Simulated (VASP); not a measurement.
Write the native input for VASP 6.6.1 that does the following.

```yaml
Task: G0W0 quasiparticle levels
Functional: r2SCAN
Potentials_or_basis: VASP PAW PBE potentials, release 64 (P_GW, As_GW, Ga_d_GW)
Cutoff: 500 eV
k_mesh: 4 × 4 × 4
Occupations: gaussian, width 0.01 eV
Spin: no spin polarisation
Dipole_correction: no
GW_scheme: G0W0
GW_iterations: 1
Cutoff_of_the_response_function: 180
Frequency_points: 48
Empty_bands: 470
Further_INCAR_settings: ALGO = EVGW0; EDIFF = 1e-08; NBANDS = 488
```

Ga2AsP:

```
P As Ga
1.0
     1.96493    1.13445    6.41996
    -1.96493    1.13445    6.41996
     0.00000   -2.26890    6.41996
P As Ga
1 1 2
Cartesian
  0.0000 0.0000 -0.0010
  0.0000 0.0000 9.6323
  0.0000 0.0000 12.0834
  0.0000 0.0000 2.3601
```

One way to write it, as run:

POSCAR

```
Ga2AsP
1.0
    1.9649260696      1.1344505953      6.4199613470
   -1.9649260696      1.1344505953      6.4199613470
    0.0000000000     -2.2689011905      6.4199613470
P As Ga
1 1 2
Direct
   -0.0000505146     -0.0000505146     -0.0000505146
    0.5001237223      0.5001237223      0.5001237223
    0.6273892172      0.6273892172      0.6273892172
    0.1225375751      0.1225375751      0.1225375751
```

INCAR.step1

```
PREC = Accurate ; ENCUT = 500
EDIFF = 1E-8 ; ISMEAR = 0
SIGMA = 0.01 ; LREAL = False
LASPH = True ; NELM = 80
ALGO = Normal ; LWAVE = True
LCHARG = False ; METAGGA = R2SCAN
LMIXTAU = True
```

INCAR.step2

```
PREC = Accurate ; ENCUT = 500
EDIFF = 1E-8 ; ISMEAR = 0
SIGMA = 0.01 ; LREAL = False
LASPH = True ; NELM = 1
ALGO = Exact ; LWAVE = True
LCHARG = False ; METAGGA = R2SCAN
LMIXTAU = True ; NBANDS = 488
LOPTICS = True ; ISTART = 1
```

INCAR.step3

```
PREC = Accurate ; ENCUT = 500
EDIFF = 1E-8 ; ISMEAR = 0
SIGMA = 0.01 ; LREAL = False
LASPH = True ; ALGO = EVGW0
LWAVE = False ; LCHARG = False
METAGGA = R2SCAN ; LMIXTAU = True
NELMGW = 1 ; NBANDS = 488
ENCUTGW = 180.0 ; NOMEGA = 48
PRECFOCK = Fast ; ISTART = 1
NBANDSGW = 26
```

KPOINTS

```
Automatic mesh
0
Gamma
  4 4 4
```

Potentials or basis: VASP PAW PBE potentials, release 64 (P_GW, As_GW, Ga_d_GW).

Launch:

```console
$ cat potpaw_PBE.64/P_GW/POTCAR potpaw_PBE.64/As_GW/POTCAR potpaw_PBE.64/Ga_d_GW/POTCAR > POTCAR
$ cp INCAR.step1 INCAR
$ mpirun -np 1 vasp_std > vasp.out
$ cp INCAR.step2 INCAR
$ mpirun -np 1 vasp_std > vasp.out
$ cp INCAR.step3 INCAR
$ mpirun -np 1 vasp_std > vasp.out
```

It gave:

The quasiparticle gap is 1.97 eV. The least direct quasiparticle gap is 1.97 eV. The band gap of the starting levels on the mesh is 1.44 eV. The least direct gap of the starting levels on the mesh is 1.44 eV.

Caveat: the k points lie up to 0.47 Å⁻¹ apart; bands, screening cutoff and mesh are small and nothing is extrapolated, so the quasiparticle values aren't converged.

It took 3.6 h on 1 thread of Intel(R) Xeon(R) Platinum 8259CL CPU @ 2.50GHz (Skylake/Cascade Lake), with other jobs on the host, peak memory 1.9 GiB.
